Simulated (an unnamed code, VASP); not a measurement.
SnSe in VASP and in the unnamed code

```
Sn Se
1.0
     0.00000    2.97886    2.97886
     2.97886    0.00000    2.97886
     2.97886    2.97886    0.00000
Sn Se
1 1
Direct
  0.00000 0.00000 0.00000
  0.50000 0.50000 0.50000
```

Alike in both runs: task single point; functional PBE; k mesh 6 × 6 × 6; occupations gaussian, width 0.1 eV; no spin polarisation.

|  | VASP | unnamed code |
| --- | --- | --- |
| version | VASP 6.6.1 | unnamed code |
| potentials or method | VASP PAW PBE potentials, release 64 (Sn_d, Se), cutoff 500 eV | scalar-relativistic, plane waves, PAW |
| valence electrons in the cell | 20 | 30 |

```csv
,VASP,unnamed code,unnamed code less VASP
gap on the k mesh at the Fermi level (eV),0.72,0.72,-0.001
least direct gap on the mesh (eV),0.72,0.72,-0.001
pressure (GPa),2.3,2.3,+0.01
```

VASP's potentials hold 20 valence electrons a cell and the unnamed code's 30, so a difference there can come from the potentials and not from the codes.

Time and hardware:

|  | VASP | unnamed code |
| --- | --- | --- |
| wall time | not given | 2.6 s |
| run on | 1 core | 1 thread |
| processor | Intel Xeon 6975P-C (Granite Rapids) | not recorded |
| launch command | `mpirun -np 1 vasp_std > vasp.out` | `dft run input.yaml --threads 1 --pin off --max-ram 1331MiB --backend cpu --events-out ev --progress --plain --runs-dir out` |

Each time is that of a single run on a shared host, so it is rough. A time includes anything else that the run computed. The unnamed code was a development build.
